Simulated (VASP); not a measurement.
Here is a VASP 6.6.1 calculation.

Contents of INCAR:

```
PREC = Accurate
ENCUT = 500
EDIFF = 1E-6
ISMEAR = 0
SIGMA = 0.1
LREAL = False
LASPH = True
NELM = 120
ALGO = Normal
ISIF = 2
LWAVE = False
LCHARG = True
GGA = PE
LELF = True
LVHAR = True
NBANDS = 16
GGA_COMPAT = False
```

Contents of KPOINTS:

```
Automatic mesh
0
Gamma
  4 4 4
```

The input POSCAR:

```
AlH3
1.0
    0.0000000000      0.0000000000      3.4297911917
    4.7174199544      0.0000000000      0.0000000000
    0.0000000000      4.7174199544      0.0000000000
Al H
2 6
Direct
    0.0000000000      0.5000000000      0.5000000000
    0.0000000000      0.0000000000      0.0000000000
    0.0000000000      0.8117695608      0.3117695608
    1.0000000000      0.6882304392      0.8117695608
    0.5000000000      0.5000000000      0.5000000000
    1.0000000000      0.1882304392      0.6882304392
    0.0000000000      0.3117695608      0.1882304392
    0.5000000000      1.0000000000      0.0000000000
```

Potentials or basis: VASP PAW PBE potentials, release 64 (Al, H).

Run with:

```bash
$ cat potpaw_PBE.64/Al/POTCAR potpaw_PBE.64/H/POTCAR > POTCAR
$ mpirun -np 1 vasp_std > vasp.out
```

**Question.** Estimate the pressure.

**Answer.** -0.3 GPa.

**Question.** Predict the band gap on the k mesh.

**Answer.** 0.80 eV (least direct gap 1.44 eV).

Forces on the atoms (eV/Å):
```
Al   0.000  0.000  0.000
Al   0.000  0.000  0.000
H   -0.002 -0.002  0.000
H    0.002 -0.002  0.000
H    0.000  0.000  0.000
H    0.002  0.002  0.000
H   -0.002  0.002  0.000
H    0.000  0.000  0.000
```

Caveat: the k points lie up to 0.46 Å⁻¹ apart. A k mesh can miss the band edges.

Timing: the PBE single point behind this (8 atoms in its input) needed 22 s of wall time on one MPI rank of Intel Xeon (Emerald Rapids). The host was shared, so the time is rough.
